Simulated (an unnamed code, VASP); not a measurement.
One calculation of Cr, two programs

File INCAR:

```
SYSTEM = Cr
ALGO = Normal
EDIFF = 1E-6
ENCUT = 520
GGA = RP
ISIF = 2
ISMEAR = -1
ISPIN = 2
LASPH = .TRUE.
LCHARG = .FALSE.
LMAXMIX = 4
LORBIT = 11
LREAL = .FALSE.
LWAVE = .FALSE.
MAGMOM = 3.003 -3.003
NBANDS = 23
NELM = 150
PREC = Accurate
SIGMA = 0.05
```

The input KPOINTS:

```
k-points
0
G
  11 11 11
  0 0 0
```

POSCAR

```
Cr
1.0
    0.0000000000      2.8427414974      2.8427414974
    2.8427414974      0.0000000000      2.8427414974
    2.8427414974      2.8427414974      0.0000000000
Cr
2
Direct
    0.1250000000      0.1250000000      0.1250000000
    0.8750000000      0.8750000000      0.8750000000
```

Input for the unnamed code:

```yaml
crystal:
  lattice:
    - [0.0, 2.8427414974, 2.8427414974]
    - [2.8427414974, 0.0, 2.8427414974]
    - [2.8427414974, 2.8427414974, 0.0]
  atoms:
    - { symbol: Cr, position: [0.125, 0.125, 0.125], spin: 3.003 }
    - { symbol: Cr, position: [0.875, 0.875, 0.875], spin: -3.003 }
hamiltonian:
  xc: rpbe
  pseudopotentials:
    kind: paw
    paw:
      Cr: "pseudopotentials/Cr.paw"
basis:
  ecutwfc: 420
  fft_grid_basis: typed
kpoints:
  mp_grid: { grid: [11, 11, 11], shift: [0, 0, 0] }
magnetization:
  spin_polarized: true
scf:
  occupations: { method: fermi_dirac, width: 0.05 }
  lower_state_search: "off"
output:
  stress: true
  write_density: true
  write_potential: true
  elf: true
  volumetric_format: npy
```

Alike in both runs: task single point; functional RPBE; k mesh 11 × 11 × 11; occupations fermi-dirac, width 0.05 eV; collinear spin.

|  | VASP | unnamed code |
| --- | --- | --- |
| version | VASP 6.6.1 | unnamed code |
| potentials or method | VASP PAW PBE potentials, release 64 (Cr_pv) | plane waves (420 eV) with PAW, scalar-relativistic |
| plane-wave cutoff (eV) | 520 | 420 |
| valence electrons in the cell | 24 | 28 |

```tsv
	VASP	unnamed code	unnamed code less VASP
pressure (GPa)	-0.8	-0.9	-0.12
net moment per atom (μB)	0.00	0.00	0.000
size of the moment on the site where the two differ most (μB)	3.31	3.10	-0.214
```

VASP's potentials were made for PBE, not for RPBE. Site moments also hang on the region over which each program counts them. With one functional, cell and mesh, what is left measures potentials, basis and numerics. VASP's potentials hold 24 valence electrons a cell and the unnamed code's 28, so a difference there can come from the potentials and not from the codes.

Cost of the runs:

|  | unnamed code | VASP |
| --- | --- | --- |
| wall time | 8 s | not given |
| run on | 2 threads | 1 core |
| processor | Arm Neoverse V2 | AMD EPYC 9R45 (Zen 5) |
| launch command | not recorded | `mpirun -np 1 vasp_std > vasp.out` |

Each run was timed once on a shared host, so it is rough. A time includes anything else that the run computed. The unnamed code was a development build. These times show the scale of the cost.
